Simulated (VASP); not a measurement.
AlN:

```xyz
4
Lattice="3.0886 0.0000 -0.1544 -1.5443 2.6748 0.0772 -0.2472 0.0000 5.0756" Properties=species:S:1:pos:R:3 pbc="T T T"
Al   -0.0004    1.7832    0.0077
Al    1.4203    0.8916    2.4683
N    -0.0948    1.7832    1.9464
N     1.3259    0.8916    4.4070
```

This cell differs from its parent crystal: engineering shear strain xz -0.1000, normal strain along z +0.0267.

- Program: VASP 6.6.1
- Task: relaxation of the atoms
- Functional: LDA
- Potentials or basis: VASP PAW LDA potentials, release 64 (Al, N)
- Cutoff: 520 eV
- k mesh: 9 × 9 × 6
- Occupations: gaussian, width 0.05 eV
- Spin: no spin polarisation

At the start: pressure -3.6 GPa; volume 10.46 Å³/atom.

Question: How do energy, volume and symmetry change on relaxing?

Answer: Over 6 steps the energy falls by 7.2 meV/atom at a fixed cell; space group Cc (No. 9, to 0.1 Å) before and after.

The path:
```csv
step,energy change (eV),largest force (eV/Å),pressure (GPa)
1,0.0000,0.6683,-3.63
2,-0.0225,0.3056,-4.56
3,-0.0281,0.1079,-4.36
4,-0.0289,0.0324,-4.39
5,-0.0289,0.0164,-4.39
6,-0.0289,0.0094,-4.38
```

Final structure:
```
Al N
1.0
     3.08862    0.00000   -0.15443
    -1.54431    2.67482    0.07722
    -0.24718    0.00000    5.07558
Al N
2 2
Direct
  0.33948 0.66715 0.00442
  0.67233 0.33285 0.50442
  0.32824 0.66830 0.38058
  0.65994 0.33170 0.88058
```

Caveat: the cell differs from its parent crystal (engineering shear strain xz -0.1000, normal strain along z +0.0267).

Time and hardware: the LDA relaxation behind this (4 atoms in its input) needed 66 s (wall time) on one MPI rank of Intel Xeon 6975P-C (Granite Rapids). Launch command: `mpirun -np 1 vasp_std > vasp.out`. The host was shared with other jobs, which can slow a run.
